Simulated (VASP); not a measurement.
Wanted: the native input for a VASP 6.6.1 run.

- Task: single point
- Functional: PBEsol
- Potentials or basis: VASP PAW PBE potentials, release 64 (Au)
- Cutoff: 520 eV
- k mesh: 18 × 18 × 10
- Occupations: gaussian, width 0.15 eV
- Spin: no spin polarisation
- Dipole correction: no
- Further INCAR settings: ALGO = Fast; EDIFF = 1e-06; NBANDS = 18

The structure of Au lies in POSCAR:

```
Au
1.0
    2.9869983627      0.0000000000      0.0000000000
   -1.4934991814      2.5868164632      0.0000000000
    0.0000000000      0.0000000000      5.0264000000
Au
2
Direct
    0.3333333333      0.6666666667      0.7500000000
    0.6666666667      0.3333333333      0.2500000000
```

This isn't the form of Au at room conditions, which is fcc.

This cell differs from its parent crystal: strain +0.030 along x and y, +0.030 along z.

One way to write it, as run:

INCAR

```
  PREC = Accurate
  ENCUT = 520
  EDIFF = 1E-6
  ISMEAR = 0
  SIGMA = 0.15
  LREAL = False
  LASPH = True
  NELM = 100
  ALGO = Fast
  ISIF = 2
  LWAVE = False
  LCHARG = True
  GGA = PS
  LELF = True
  LVHAR = True
  NBANDS = 18
```

KPOINTS

```
regular mesh
0
Gamma
  18 18 10
```

Potentials or basis: VASP PAW PBE potentials, release 64 (Au).

Command:

```console
$ cat potpaw_PBE.64/Au/POTCAR > POTCAR
$ mpirun -np 1 vasp_std > vasp.out
```

Results of the run:

| Item | Value |
| --- | --- |
| Pressure | -15.5 GPa |
| Band gap on the k mesh | zero (bands 11 and 12 overlap by 6.02 eV) |

Caveat: the cell differs from its parent crystal (strain +0.030 along x and y, +0.030 along z); the cell stands under tension; the PAW data sets were made with another functional, which shifts forces and pressure a little; spin-orbit coupling is left out, which moves the levels of the heavy elements.

Run time: 94 s on 1 thread of AMD EPYC 7R13 Processor (Zen 3), with other jobs on the host, peak memory 0.22 GiB.
